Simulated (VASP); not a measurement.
# I (P6/mmm) in VASP: a series of runs

Runs on I. Level: PBEsol. Tasks: single point, relaxation of cell and atoms.

Everything below comes from runs of VASP 6.6.1. Logs are shortened: lines on timing, memory, paths and dates and some standing lists are left out, and cuts for length are marked.

## (1) The cell of the first run

Symmetry: P6/mmm, No. 191, hexagonal system. The conventional cell has a = 6.216 Å, b = 6.216 Å, c = 3.053 Å, α = 90.00°, β = 90.00°, γ = 120.00°. I (site symmetry 6/mmm) has 14 I at 3.05 to 3.90 Å within 4.0 Å. I (site symmetry -6m2) has 11 I at 3.05 to 3.90 Å within 4.0 Å.

## (2) Single point, PBEsol

INCAR reads:

```
ALGO     = Normal         # electronic algorithm
EDIFF    = 1E-6           # SCF threshold, eV
ENCUT    = 500            # plane-wave cutoff, eV
GGA      = PS             # functional
GGA_COMPAT= F            
ISIF     = 2              # what is computed and relaxed
ISMEAR   = 0              # smearing method
LASPH    = T              # aspherical terms in the spheres
LCHARG   = F              # write CHGCAR
LREAL    = F              # projectors in reciprocal space
LWAVE    = F              # write WAVECAR
NBANDS   = 18             # bands
NELM     = 120            # most SCF steps
PREC     = Accurate       # precision mode
SIGMA    = 0.1            # smearing width, eV
```

KPOINTS reads:

```
k-points
0
Gamma
  3 3 4
```

POSCAR reads:

```
I
1.0
    6.2158820030      0.0000000000      0.0000000000
   -3.1079410015      5.3831117216      0.0000000000
    0.0000000000      0.0000000000      3.0533544345
I
3
Direct
    0.0000000000      0.0000000000      0.0000000000
    0.3333333333      0.6666666667      0.5000000000
    0.6666666667      0.3333333333      0.5000000000
```

Potentials or basis: VASP PAW PBE potentials, release 64 (I).

Launch:

```
$ cat potpaw_PBE.64/I/POTCAR > POTCAR
$ mpirun -np 1 vasp_std > vasp.out
```

OUTCAR:

```text
EDIFF = 1E-6
   ENCUT = 500
   GGA = PS
   ISIF = 2
   ISMEAR = 0
   LASPH = T
   LREAL = F
   NELM = 120
   PREC = Accurate

 ion  position               nearest neighbor table
   1  0.000  0.000  0.000-
   2  0.333  0.667  0.500-
   3  0.667  0.333  0.500-

  LATTYP: Found a hexagonal cell.
 ALAT       =     6.2158820030
 C/A-ratio  =     0.4912182105

  Lattice vectors:

 A1 = (   6.2158820030,   0.0000000000,   0.0000000000)
 A2 = (  -3.1079410015,   5.3831117216,   0.0000000000)
 A3 = (   0.0000000000,   0.0000000000,   3.0533544345)

Analysis of symmetry for initial positions (statically):
=====================================================================
 Subroutine PRICEL returns:
 Original cell was already a primitive cell.

 Routine SETGRP: Setting up the symmetry group for a
 hexagonal supercell.

 Subroutine GETGRP returns: Found 24 space group operations
 (whereof 24 operations were pure point group operations)
 out of a pool of 24 trial point group operations.

The static configuration has the point symmetry D_6h.

Analysis of symmetry for dynamics (positions and initial velocities):
=====================================================================
 Subroutine PRICEL returns:
 Original cell was already a primitive cell.

 Routine SETGRP: Setting up the symmetry group for a
 hexagonal supercell.

 Subroutine GETGRP returns: Found 24 space group operations
 (whereof 24 operations were pure point group operations)
 out of a pool of 24 trial point group operations.

The dynamic configuration has the point symmetry D_6h.

 Subroutine INISYM returns: Found 24 space group operations
 (whereof 24 operations are pure point group operations),
 and found     1 'primitive' translations

----------------------------------------------------------------------------------------

                                     Primitive cell

  volume of cell :     102.1676

  direct lattice vectors                    reciprocal lattice vectors
     6.215882003  0.000000000  0.000000000     0.160878215  0.092883081  0.000000000
    -3.107941001  5.383111722  0.000000000     0.000000000  0.185766161  0.000000000
     0.000000000  0.000000000  3.053354435     0.000000000  0.000000000  0.327508654

  length of vectors
     6.215882003  6.215882003  3.053354435     0.185766161  0.185766161  0.327508654

  position of ions in fractional coordinates (direct lattice)
     0.000000000  0.000000000  0.000000000
     0.333333333  0.666666667  0.500000000
     0.666666667  0.333333333  0.500000000

  ion indices of the primitive-cell ions
   primitive index   ion index
                 1           1
                 2           2
                 3           3

----------------------------------------------------------------------------------------

 KPOINTS: k-points

Automatic generation of k-mesh.
 Grid dimensions read from file:
 generate k-points for:    3    3    4

 Generating k-lattice:

  Cartesian coordinates                     Fractional coordinates (reciprocal lattice)
     0.053626072  0.030961027  0.000000000     0.333333333 -0.000000000  0.000000000
     0.000000000  0.061922054  0.000000000     0.000000000  0.333333333  0.000000000
     0.000000000  0.000000000  0.081877163     0.000000000  0.000000000  0.250000000

  Length of vectors
     0.061922054  0.061922054  0.081877163

  Shift w.r.t. Gamma in fractional coordinates (k-lattice)
     0.000000000  0.000000000  0.000000000

 Subroutine IBZKPT returns following result:
 ===========================================

 Found      9 irreducible k-points:

 Following reciprocal coordinates:
            Coordinates               Weight
  0.000000  0.000000  0.000000      1.000000
  0.333333 -0.000000  0.000000      6.000000
  0.333333  0.333333  0.000000      2.000000
  0.000000  0.000000  0.250000      2.000000
  0.333333 -0.000000  0.250000     12.000000
  0.333333  0.333333  0.250000      4.000000
  0.000000  0.000000  0.500000      1.000000
  0.333333 -0.000000  0.500000      6.000000
  0.333333  0.333333  0.500000      2.000000
   k-points           NKPTS =      9   k-points in BZ     NKDIM =      9   number of bands    NBANDS=     18
   number of dos      NEDOS =    301   number of ions     NIONS =      3
   total plane-waves  NPLWV =  55296
   dimension x,y,z NGX =    48 NGY =   48 NGZ =   24
   dimension x,y,z NGXF=    96 NGYF=   96 NGZF=   48
   ions per type =               3
   NGX,Y,Z   is equivalent  to a cutoff of  12.84, 12.84, 13.07 a.u.
   NGXF,Y,Z  is equivalent  to a cutoff of  25.68, 25.68, 26.13 a.u.
 SYSTEM =  unknown system
   PREC   = accura    normal or accurate (medium, high low for compatibility)
   ISTART =      0    job   : 0-new  1-cont  2-samecut
   ICHARG =      2    charge: 1-file 2-atom 10-const
   ISPIN  =      1    spin polarized calculation?
   LNONCOLLINEAR =      F non collinear calculations
   LSORBIT =      F    spin-orbit coupling
   LASPH  =      T    aspherical Exc in radial PAW
   ENCUT  =  500.0 eV  36.75 Ry    6.06 a.u.  11.33 11.33  5.57*2*pi/ulx,y,z
   NELM   =    120;   NELMIN=  2; NELMDL= -5     # of ELM steps
   EDIFF  = 0.1E-05   stopping-criterion for ELM
   LREAL  =      F    real-space projection
   EDIFFG = 0.1E-04   stopping-criterion for IOM
   NSW    =      0    number of steps for IOM
   IBRION =     -1    ionic relax: 0-MD 1-quasi-New 2-CG
   NFREE  =      0    steps in history (QN), initial steepest desc. (CG)
   ISIF   =      2    stress and relaxation
   ISYM   =      2    0-nonsym 1-usesym 2-fastsym
   POTIM  = 0.5000    time-step for ionic-motion
   TEBEG  =    0.0;   TEEND  =   0.0 temperature during run
   PSTRESS=    0.0 pullay stress
   NELECT =      21.0000    total number of electrons
   NUPDOWN=      -1.0000    fix difference up-down
   EMIN   =  10.00;   EMAX   =-10.00  energy-range for DOS
   EFERMI =   0.00;   METHOD = LEGACY
   ISMEAR =     0;   SIGMA  =   0.10  broadening in eV -4-tet -1-fermi 0-gaus
   EFERMI_NEDOS =   21; number of points for ismear=-14 and -15
   IALGO  =     38    algorithm
   IMIX   =      4    mixing-type and parameters
     AMIX     =   0.40;   BMIX     =  1.00
     AMIX_MAG =   1.60;   BMIX_MAG =  1.00
  volume/ion in A,a.u.               =      34.06       229.82
  Fermi-wavevector in a.u.,A,eV,Ry     =   0.966148  1.825754 12.700238  0.933441
  Thomas-Fermi vector in A             =   2.095924
   LORBIT       =      0    0 simple, 1 ext, 2 COOP (PROOUT), +10 PAW based schemes
   GGA     = PS    functional components
   LHFCALC =     F    Hartree Fock is set to
   AEXX    =    0.0000 exact exchange contribution
   IVDW    =     0    specifies the selected vdW correction
   LEPSILON=     F    determine dielectric tensor
   LRPA    =     F    only Hartree local field effects (RPA)
 non-spin polarized calculation
 Gauss-broadening in eV      SIGMA  =   0.10
  energy-cutoff  :      500.00
  volume of cell :      102.17
 maximum number of plane-waves:      2613
 NGX is ok and might be reduce to    48

 number of electron      20.9999997 magnetization

 Free energy of the ion-electron system (eV)
  ---------------------------------------------------
  ext. energy  EPLUGINS =         0.00000000
  ---------------------------------------------------
  free energy    TOTEN  =        -5.04564130 eV

  energy without entropy =       -5.02410677  energy(sigma->0) =       -5.03487404

 E-fermi :   4.5517     XC(G=0):  -9.3437

 val. band max:        4.5230107651   @ k =   0.3333  -0.0000   0.5000
 cond. band min:       4.6348657708   @ k =   0.3333  -0.0000   0.2500
 fundamental gap:      0.1118550057
 Fermi energy:         4.5516798055

 k-point     1 :       0.0000    0.0000    0.0000
  band No.  band energies     occupation
      1      -9.2101      2.00000
      2      -8.0653      2.00000
      3      -7.6682      2.00000
      4       0.8183      2.00000
      5       0.8183      2.00000
      6       1.2048      2.00000
[... 10 lines left out ...]
     17      14.7498      0.00000
     18      14.8354      0.00000

 k-point     2 :       0.3333   -0.0000    0.0000
  band No.  band energies     occupation
      1      -8.9310      2.00000
      2      -8.3084      2.00000
      3      -7.8325      2.00000
      4       0.0684      2.00000
      5       0.8526      2.00000
      6       2.6365      2.00000
[... 10 lines left out ...]
     17      13.0014      0.00000
     18      14.2108      0.00000

 k-point     3 :       0.3333    0.3333    0.0000
  band No.  band energies     occupation
      1      -8.5757      2.00000
      2      -8.5757      2.00000
      3      -7.9940      2.00000
      4       0.7220      2.00000
      5       1.0187      2.00000
      6       1.0187      2.00000
[... 10 lines left out ...]
     17      13.7252      0.00000
     18      13.9937      0.00000

 k-point     4 :       0.0000    0.0000    0.2500
  band No.  band energies     occupation
      1      -8.4143      2.00000
      2      -7.3135      2.00000
      3      -6.9640      2.00000
      4       1.5544      2.00000
      5       1.5544      2.00000
      6       2.0693      2.00000
[... 10 lines left out ...]
     17      13.0781      0.00000
     18      14.7803      0.00000

 k-point     5 :       0.3333   -0.0000    0.2500
  band No.  band energies     occupation
      1      -8.1531      2.00000
      2      -7.5519      2.00000
      3      -7.0946      2.00000
      4       0.9035      2.00000
      5       1.5432      2.00000
      6       2.4586      2.00000
[... 10 lines left out ...]
     17      13.4309      0.00000
     18      13.8052      0.00000

 k-point     6 :       0.3333    0.3333    0.2500
  band No.  band energies     occupation
      1      -7.8192      2.00000
      2      -7.8192      2.00000
      3      -7.2224      2.00000
      4       1.3115      2.00000
      5       1.8038      2.00000
      6       1.8038      2.00000
[... 10 lines left out ...]
     17      13.0197      0.00000
     18      13.0197      0.00000

 k-point     7 :       0.0000    0.0000    0.5000
  band No.  band energies     occupation
      1      -7.1236      2.00000
      2      -6.1911      2.00000
      3      -6.0789      2.00000
      4      -0.5685      2.00000
      5       0.2474      2.00000
      6       0.3260      2.00000
[... 10 lines left out ...]
     17      13.5324      0.00000
     18      13.5324      0.00000

 k-point     8 :       0.3333   -0.0000    0.5000
  band No.  band energies     occupation
      1      -6.9430      2.00000
      2      -6.4114      2.00000
      3      -6.0583      2.00000
      4      -0.5571      2.00000
      5       0.0153      2.00000
      6       0.1128      2.00000
[... 10 lines left out ...]
     17      11.5529      0.00000
     18      12.6647      0.00000

 k-point     9 :       0.3333    0.3333    0.5000
  band No.  band energies     occupation
      1      -6.6863      2.00000
      2      -6.6863      2.00000
      3      -6.0481      2.00000
      4      -0.3389      2.00000
      5      -0.3389      2.00000
      6      -0.0566      2.00000
[... 10 lines left out ...]
     17      11.7282      0.00000
     18      13.1477      0.00000

------------------------ aborting loop because EDIFF is reached ----------------------------------------

  FORCE on cell =-STRESS in cart. coord.  units (eV):
  Direction    XX          YY          ZZ          XY          YZ          ZX
  --------------------------------------------------------------------------------------
  -------------------------------------------------------------------------------------
  Total       -0.0169817     -0.0169817     -0.0857372     -0.0000000     -0.0000000      0.0000000
  in kB       -0.2663042     -0.2663042     -1.3445177     -0.0000000     -0.0000000      0.0000000
  external PRESSURE =      -0.6257087 kB  Pullay stress =       0.0000000 kB

 VOLUME and BASIS-vectors are now :
 -----------------------------------------------------------------------------
  energy-cutoff  :      500.00
  volume of cell :      102.17
      direct lattice vectors                 reciprocal lattice vectors
     6.215882003  0.000000000  0.000000000     0.160878215  0.092883081  0.000000000
    -3.107941001  5.383111722  0.000000000     0.000000000  0.185766161  0.000000000
     0.000000000  0.000000000  3.053354435     0.000000000  0.000000000  0.327508654

 POSITION                                       TOTAL-FORCE (eV/Angst)
 -----------------------------------------------------------------------------------
      0.00000      0.00000      0.00000         0.000000      0.000000      0.000000
     -0.00000      3.58874      1.52668         0.000000      0.000000     -0.000000
      3.10794      1.79437      1.52668        -0.000000      0.000000      0.000000
 -----------------------------------------------------------------------------------
    total drift:                               -0.000000      0.000000     -0.000000

  FREE ENERGIE OF THE ION-ELECTRON SYSTEM (eV)
  ---------------------------------------------------
  free  energy   TOTEN  =        -5.0456413041 eV

  energy  without entropy=       -5.0241067684  energy(sigma->0) =       -5.03487404
```

Wall time 30 s (1 thread of Intel Xeon (Emerald Rapids), shared host); peak memory 0.22 GiB.

Results:

```yaml
Free_energy: -5.0456 eV
Pressure: -0.1 GPa
Band_gap_on_the_k_mesh: zero (an odd number of electrons rules out a gap without spin polarisation)
```

Levels at points of the mesh, in eV from the Fermi level:
```
           k point  band 9  band 10  band 11  band 12  band 13  band 14
(0.00, 0.00, 0.00)    0.22     2.10     2.98     3.41     6.12     8.04
(0.00, 0.00, 0.50)   -0.60    -0.60    -0.16    -0.16     4.62     4.62
```

Caveat: the k points lie up to 0.51 Å⁻¹ apart, too coarse for converged energies and pressures of a metal; the PAW data sets were made with another functional, which shifts forces and pressure a little; spin-orbit coupling is left out, which moves the levels of the heavy elements; an odd number of electrons without spin polarisation forces a metal; a magnetic or distorted state may lie lower.

(Part 1 of 2 ends here.)

The gap in the log of VASP goes by the Fermi energy; the results here count the filled bands.